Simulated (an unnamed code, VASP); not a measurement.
**Two plane-wave programs on GaN**

```
Ga N
1.0
     3.18355    0.00000    0.00000
    -1.59178    2.75704    0.00000
     0.00000    0.00000   21.40000
Ga N
1 1
Cartesian
  0.0000 1.8380 13.8481
  0.0000 0.0000 13.8697
```

Alike in both runs: task single point; functional HSE06; k mesh 6 × 6 × 1; occupations gaussian, width 0.04 eV; no spin polarisation.

|  | VASP | unnamed code |
| --- | --- | --- |
| version | VASP 6.6.1 | unnamed code |
| potentials or method | VASP PAW PBE potentials, release 64 (Ga_d, N) | scalar-relativistic, plane waves, PAW |
| plane-wave cutoff (eV) | 520 | 420 |
| valence electrons in the cell | 18 | 18 |

```tsv
	VASP	unnamed code	unnamed code less VASP
gap on the k mesh at the Fermi level (eV)	3.56	3.55	-0.006
least direct gap on the mesh (eV)	3.76	3.75	-0.019
```

The functional is the same, so the differences come from potentials, cutoffs and numerics. The unnamed code's warnings: xc potential rough in thin density.

Time and hardware:

|  | VASP | unnamed code |
| --- | --- | --- |
| wall time | not given | 14 s |
| run on | 1 core | 2 threads |
| processor | virtual AMD Turin | Intel Xeon 6975P-C (Granite Rapids) |
| launch command | `mpirun -np 1 vasp_std > vasp.out` | `dft run input.yaml --threads 2 --pin off --max-ram 5120MiB --backend cpu --events-out ev --progress --plain --runs-dir out` |

Each run was timed once on a shared host, so it is rough. A run may also have computed things that aren't shown. The unnamed code was a development build.
